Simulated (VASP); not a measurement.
# Mg (P6/mmm) in VASP: a series of runs

Runs on Mg. Level: PBE. Tasks: single point, relaxation of cell and atoms.

Program: VASP 6.6.1. These are calculated values, not measurements. Logs are shortened: lines on timing, memory, paths and dates and some standing lists are left out, and cuts for length are marked.

**1. The cell of the first run**

It takes space group P6/mmm (No. 191, hexagonal). The conventional cell has a = 3.095 Å, b = 3.095 Å, c = 14.998 Å, α = 90.00°, β = 90.00°, γ = 120.00°. Mg (site symmetry 6/mmm) has 6 Mg at 3.09 Å within 4.1 Å.

This isn't the form of Mg at room conditions, which is hcp.

**2. Single point, PBE (atoms taken out)**

File INCAR:

```
  PREC = Accurate
  ENCUT = 600
  EDIFF = 1E-6
  ISMEAR = 0
  SIGMA = 0.1
  LREAL = F
  LASPH = T
  NELM = 120
  ALGO = Normal
  ISIF = 2
  LWAVE = F
  LCHARG = F
  GGA = PE
  NBANDS = 7
  GGA_COMPAT = F
```

File KPOINTS:

```
regular mesh
0
Gamma
  6 6 2
```

File POSCAR:

```
Mg
1.0
    3.0948326470      0.0000000000      0.0000000000
   -1.5474163235      2.6802036927      0.0000000000
    0.0000000000      0.0000000000     14.9980976599
Mg
1
Direct
    0.0000000000      0.0000000000      0.0000000000
```

Potentials or basis: VASP PAW PBE potentials, release 64 (Mg).

The run is started by

```bash
$ cat potpaw_PBE.64/Mg/POTCAR > POTCAR
$ mpirun -np 1 vasp_std > vasp.out
```

OUTCAR:

```text
PREC = Accurate
   ENCUT = 600
   EDIFF = 1E-6
   ISMEAR = 0
   LREAL = F
   LASPH = T
   NELM = 120
   ISIF = 2
   GGA = PE

 ion  position               nearest neighbor table
   1  0.000  0.000  0.000-

  LATTYP: Found a hexagonal cell.
 ALAT       =     3.0948326470
 C/A-ratio  =     4.8461740490

  Lattice vectors:

 A1 = (   3.0948326470,   0.0000000000,   0.0000000000)
 A2 = (  -1.5474163235,   2.6802036927,   0.0000000000)
 A3 = (   0.0000000000,   0.0000000000,  14.9980976599)

Analysis of symmetry for initial positions (statically):
=====================================================================
 Subroutine PRICEL returns:
 Original cell was already a primitive cell.

 Routine SETGRP: Setting up the symmetry group for a
 hexagonal supercell.

 Subroutine GETGRP returns: Found 24 space group operations
 (whereof 24 operations were pure point group operations)
 out of a pool of 24 trial point group operations.

The static configuration has the point symmetry D_6h.

Analysis of symmetry for dynamics (positions and initial velocities):
=====================================================================
 Subroutine PRICEL returns:
 Original cell was already a primitive cell.

 Routine SETGRP: Setting up the symmetry group for a
 hexagonal supercell.

 Subroutine GETGRP returns: Found 24 space group operations
 (whereof 24 operations were pure point group operations)
 out of a pool of 24 trial point group operations.

The dynamic configuration has the point symmetry D_6h.

 Subroutine INISYM returns: Found 24 space group operations
 (whereof 24 operations are pure point group operations),
 and found     1 'primitive' translations

----------------------------------------------------------------------------------------

                                     Primitive cell

  volume of cell :     124.4059

  direct lattice vectors                    reciprocal lattice vectors
     3.094832647  0.000000000  0.000000000     0.323119249  0.186552985  0.000000000
    -1.547416324  2.680203693  0.000000000     0.000000000  0.373105971  0.000000000
     0.000000000  0.000000000 14.998097660     0.000000000  0.000000000  0.066675123

  length of vectors
     3.094832647  3.094832647 14.998097660     0.373105971  0.373105971  0.066675123

  position of ions in fractional coordinates (direct lattice)
     0.000000000  0.000000000  0.000000000

  ion indices of the primitive-cell ions
   primitive index   ion index
                 1           1

----------------------------------------------------------------------------------------

 KPOINTS: regular mesh

Automatic generation of k-mesh.
 Grid dimensions read from file:
 generate k-points for:    6    6    2

 Generating k-lattice:

  Cartesian coordinates                     Fractional coordinates (reciprocal lattice)
     0.053853208  0.031092164  0.000000000     0.166666667  0.000000000  0.000000000
     0.000000000  0.062184328  0.000000000     0.000000000  0.166666667  0.000000000
     0.000000000  0.000000000  0.033337561     0.000000000  0.000000000  0.500000000

  Length of vectors
     0.062184328  0.062184328  0.033337561

  Shift w.r.t. Gamma in fractional coordinates (k-lattice)
     0.000000000  0.000000000  0.000000000

 Subroutine IBZKPT returns following result:
 ===========================================

 Found     14 irreducible k-points:

 Following reciprocal coordinates:
            Coordinates               Weight
  0.000000  0.000000  0.000000      1.000000
  0.166667 -0.000000  0.000000      6.000000
  0.333333 -0.000000  0.000000      6.000000
  0.500000 -0.000000  0.000000      3.000000
  0.166667  0.166667  0.000000      6.000000
  0.333333  0.166667  0.000000     12.000000
  0.333333  0.333333  0.000000      2.000000
  0.000000  0.000000  0.500000      1.000000
  0.166667 -0.000000  0.500000      6.000000
  0.333333 -0.000000  0.500000      6.000000
  0.500000 -0.000000  0.500000      3.000000
  0.166667  0.166667  0.500000      6.000000
  0.333333  0.166667  0.500000     12.000000
  0.333333  0.333333  0.500000      2.000000
   k-points           NKPTS =     14   k-points in BZ     NKDIM =     14   number of bands    NBANDS=      7
   number of dos      NEDOS =    301   number of ions     NIONS =      1
   total plane-waves  NPLWV =  94080
   dimension x,y,z NGX =    28 NGY =   28 NGZ =  120
   dimension x,y,z NGXF=    56 NGYF=   56 NGZF=  240
   ions per type =               1
   NGX,Y,Z   is equivalent  to a cutoff of  15.04, 15.04, 13.30 a.u.
   NGXF,Y,Z  is equivalent  to a cutoff of  30.08, 30.08, 26.60 a.u.
 SYSTEM =  unknown system
   PREC   = accura    normal or accurate (medium, high low for compatibility)
   ISTART =      0    job   : 0-new  1-cont  2-samecut
   ICHARG =      2    charge: 1-file 2-atom 10-const
   ISPIN  =      1    spin polarized calculation?
   LNONCOLLINEAR =      F non collinear calculations
   LSORBIT =      F    spin-orbit coupling
   LASPH  =      T    aspherical Exc in radial PAW
   ENCUT  =  600.0 eV  44.10 Ry    6.64 a.u.   6.18  6.18 29.95*2*pi/ulx,y,z
   NELM   =    120;   NELMIN=  2; NELMDL= -5     # of ELM steps
   EDIFF  = 0.1E-05   stopping-criterion for ELM
   LREAL  =      F    real-space projection
   EDIFFG = 0.1E-04   stopping-criterion for IOM
   NSW    =      0    number of steps for IOM
   IBRION =     -1    ionic relax: 0-MD 1-quasi-New 2-CG
   NFREE  =      0    steps in history (QN), initial steepest desc. (CG)
   ISIF   =      2    stress and relaxation
   ISYM   =      2    0-nonsym 1-usesym 2-fastsym
   POTIM  = 0.5000    time-step for ionic-motion
   TEBEG  =    0.0;   TEEND  =   0.0 temperature during run
   PSTRESS=    0.0 pullay stress
   NELECT =       2.0000    total number of electrons
   NUPDOWN=      -1.0000    fix difference up-down
   EMIN   =  10.00;   EMAX   =-10.00  energy-range for DOS
   EFERMI =   0.00;   METHOD = LEGACY
   ISMEAR =     0;   SIGMA  =   0.10  broadening in eV -4-tet -1-fermi 0-gaus
   EFERMI_NEDOS =   21; number of points for ismear=-14 and -15
   IALGO  =     38    algorithm
   IMIX   =      4    mixing-type and parameters
     AMIX     =   0.40;   BMIX     =  1.00
     AMIX_MAG =   1.60;   BMIX_MAG =  1.00
  volume/ion in A,a.u.               =     124.41       839.53
  Fermi-wavevector in a.u.,A,eV,Ry     =   0.413179  0.780794  2.322739  0.170717
  Thomas-Fermi vector in A             =   1.370638
   LORBIT       =      0    0 simple, 1 ext, 2 COOP (PROOUT), +10 PAW based schemes
   GGA     = PE    functional components
   LHFCALC =     F    Hartree Fock is set to
   AEXX    =    0.0000 exact exchange contribution
   IVDW    =     0    specifies the selected vdW correction
   LEPSILON=     F    determine dielectric tensor
   LRPA    =     F    only Hartree local field effects (RPA)
 non-spin polarized calculation
 Gauss-broadening in eV      SIGMA  =   0.10
  energy-cutoff  :      600.00
  volume of cell :      124.41
 maximum number of plane-waves:      4188
 NGX is ok and might be reduce to    28
   NGX = 13   NGY = 13   NGZ = 59

 number of electron       2.0000000 magnetization

 Free energy of the ion-electron system (eV)
  ---------------------------------------------------
  ext. energy  EPLUGINS =         0.00000000
  ---------------------------------------------------
  free energy    TOTEN  =        -0.92765211 eV

  energy without entropy =       -0.92167894  energy(sigma->0) =       -0.92466553

 E-fermi :  -2.1297     XC(G=0):  -2.6530

 val. band max:       -2.3367487717   @ k =   0.5000  -0.0000   0.5000
 cond. band min:      -2.0617175555   @ k =   0.1667  -0.0000   0.5000
 fundamental gap:      0.2750312162
 Fermi energy:        -2.1297296552

 k-point     1 :       0.0000    0.0000    0.0000
  band No.  band energies     occupation
      1      -7.0473      2.00000
      2      -2.6196      2.00000
      3       0.2920      0.00000
      4       1.4474      0.00000
      5       1.6635      0.00000
      6       4.4491      0.00000
      7       4.4703      0.00000

 k-point     2 :       0.1667   -0.0000    0.0000
  band No.  band energies     occupation
      1      -6.4663      2.00000
      2      -2.0614      0.33395
      3       0.8677      0.00000
      4       2.0232      0.00000
      5       2.2371      0.00000
      6       4.9784      0.00000
      7       5.0419      0.00000

 k-point     3 :       0.3333   -0.0000    0.0000
  band No.  band energies     occupation
      1      -4.7520      2.00000
      2      -0.3868      0.00000
      3       1.8157      0.00000
      4       2.6892      0.00000
      5       3.7509      0.00000
      6       4.0027      0.00000
      7       6.3163      0.00000

 k-point     4 :       0.5000   -0.0000    0.0000
  band No.  band energies     occupation
      1      -2.3368      1.99659
      2      -1.5068      0.00000
      3       2.2752      0.00000
      4       2.5439      0.00000
      5       5.4216      0.00000
      6       5.5051      0.00000
      7       6.6296      0.00000

 k-point     5 :       0.1667    0.1667    0.0000
  band No.  band energies     occupation
      1      -5.3183      2.00000
      2      -0.9450      0.00000
      3       2.0002      0.00000
      4       3.1750      0.00000
      5       3.3473      0.00000
      6       4.0499      0.00000
      7       5.1873      0.00000
[... 61 lines left out ...]
 k-point    12 :       0.1667    0.1667    0.5000
  band No.  band energies     occupation
      1      -5.3183      2.00000
      2      -0.9452      0.00000
      3       2.0906      0.00000
      4       2.6740      0.00000
      5       4.0499      0.00000
      6       4.3568      0.00000
      7       4.4978      0.00000

 k-point    13 :       0.3333    0.1667    0.5000
  band No.  band energies     occupation
      1      -3.0930      2.00000
      2       0.2665      0.00000
      3       1.2852      0.00000
      4       3.5308      0.00000
      5       4.6429      0.00000
      6       4.6706      0.00000
      7       4.9913      0.00000

 k-point    14 :       0.3333    0.3333    0.5000
  band No.  band energies     occupation
      1      -0.7487      0.00000
      2      -0.7487      0.00000
      3       0.8434      0.00000
      4       3.7330      0.00000
      5       4.2769      0.00000
      6       4.2769      0.00000
      7       7.3288      0.00000

------------------------ aborting loop because EDIFF is reached ----------------------------------------

  FORCE on cell =-STRESS in cart. coord.  units (eV):
  Direction    XX          YY          ZZ          XY          YZ          ZX
  --------------------------------------------------------------------------------------
  -------------------------------------------------------------------------------------
  Total       -0.0803054     -0.0803054     -0.0001024      0.0000000      0.0000000     -0.0000000
  in kB       -1.0342229     -1.0342229     -0.0013190      0.0000000      0.0000000     -0.0000000
  external PRESSURE =      -0.6899216 kB  Pullay stress =       0.0000000 kB

 VOLUME and BASIS-vectors are now :
 -----------------------------------------------------------------------------
  energy-cutoff  :      600.00
  volume of cell :      124.41
      direct lattice vectors                 reciprocal lattice vectors
     3.094832647  0.000000000  0.000000000     0.323119249  0.186552985  0.000000000
    -1.547416324  2.680203693  0.000000000     0.000000000  0.373105971  0.000000000
     0.000000000  0.000000000 14.998097660     0.000000000  0.000000000  0.066675123

 POSITION                                       TOTAL-FORCE (eV/Angst)
 -----------------------------------------------------------------------------------
      0.00000      0.00000      0.00000         0.000000      0.000000      0.000000
 -----------------------------------------------------------------------------------
    total drift:                               -0.000000      0.000000     -0.000000

  FREE ENERGIE OF THE ION-ELECTRON SYSTEM (eV)
  ---------------------------------------------------
  free  energy   TOTEN  =        -0.9276521136 eV

  energy  without entropy=       -0.9216789447  energy(sigma->0) =       -0.92466553
```

Wall time 19 s (1 thread of AMD EPYC 7R13 (Zen 3), shared host); peak memory 0.24 GiB.

Results:

```
Free energy            : -0.9277 eV
Pressure               : -0.1 GPa
Band gap on the k mesh : zero (bands 1 and 2 overlap by 1.87 eV)
```

Caveat: the k points lie up to 0.39 Å⁻¹ apart, too coarse for converged energies and pressures of a metal; the cell differs from its parent crystal (atoms taken out).

**3. Relaxation of cell and atoms, PBE (atoms taken out)**

File INCAR:

```
SYSTEM = Mg
ALGO = Normal
EDIFF = 1E-7
EDIFFG = -0.0325
ENCUT = 600
GGA = PE
GGA_COMPAT = .FALSE.
IBRION = 2
ISIF = 3
ISMEAR = 0
LASPH = .TRUE.
LCHARG = .FALSE.
LREAL = .FALSE.
LWAVE = .FALSE.
NELM = 120
NELMIN = 4
NSW = 90
PREC = Accurate
SIGMA = 0.1
```

File KPOINTS:

```
k-points
0
G
  6 6 2
  0 0 0
```

POSCAR is that of step 2.

Potentials or basis: VASP PAW PBE potentials, release 64 (Mg).

The run is started by

```bash
$ cat potpaw_PBE.64/Mg/POTCAR > POTCAR
$ mpirun -np 1 vasp_std > vasp.out
```

It took 20 s on 1 thread of AMD EPYC 7R13 (Zen 3), shared host; peak memory 0.25 GiB.

Results (log left out):

| Property | Result |
| --- | --- |
| Free energy | -0.9280 eV |
| Relaxed cell | a = 3.083 Å, b = 3.083 Å, c = 14.998 Å, α = 90.00°, β = 90.00°, γ = 120.00° |
| Space group after relaxing (to 0.1 Å) | P6/mmm (No. 191) |
| Energy gained by relaxing | 0.3 meV/atom |
| Ionic steps | 2 |
| Pressure after relaxing | 0.0 GPa |
| Band gap on the k mesh | zero (bands 1 and 2 overlap by 1.90 eV) |

Step by step:
| step | energy change (eV) | largest force (eV/Å) | pressure (GPa) | volume (Å³) |
| --- | --- | --- | --- | --- |
| 1 | 0.0000 | 0.0000 | -0.07 | 124.41 |
| 2 | -0.0003 | 0.0000 | -0.01 | 123.44 |

Final structure:
```
Mg
1.0
     3.08284    0.00000    0.00000
    -1.54142    2.66982    0.00000
     0.00000    0.00000   14.99805
Mg
1
Direct
  0.00000 0.00000 0.00000
```

Levels at points of the mesh, in eV from the Fermi level:
| k point | band 1 | band 2 | band 3 | band 4 | band 5 |
| --- | --- | --- | --- | --- | --- |
| (0.00, 0.00, 0.00) | -4.93 | -0.49 | 2.43 | 3.58 | 3.81 |
| (0.50, 0.00, 0.00) | -0.19 | 0.66 | 4.45 | 4.70 | 7.60 |
| (0.00, 0.00, 0.50) | -4.93 | -0.49 | 2.53 | 3.08 | 4.93 |
| (0.50, 0.00, 0.50) | -0.19 | 0.66 | 4.45 | 4.70 | 7.67 |

Caveat: the k points lie up to 0.39 Å⁻¹ apart in the final cell, too coarse for converged energies and pressures of a metal; the cell differs from its parent crystal (atoms taken out).

The gap in the log of VASP goes by the Fermi energy; the results here count the filled bands.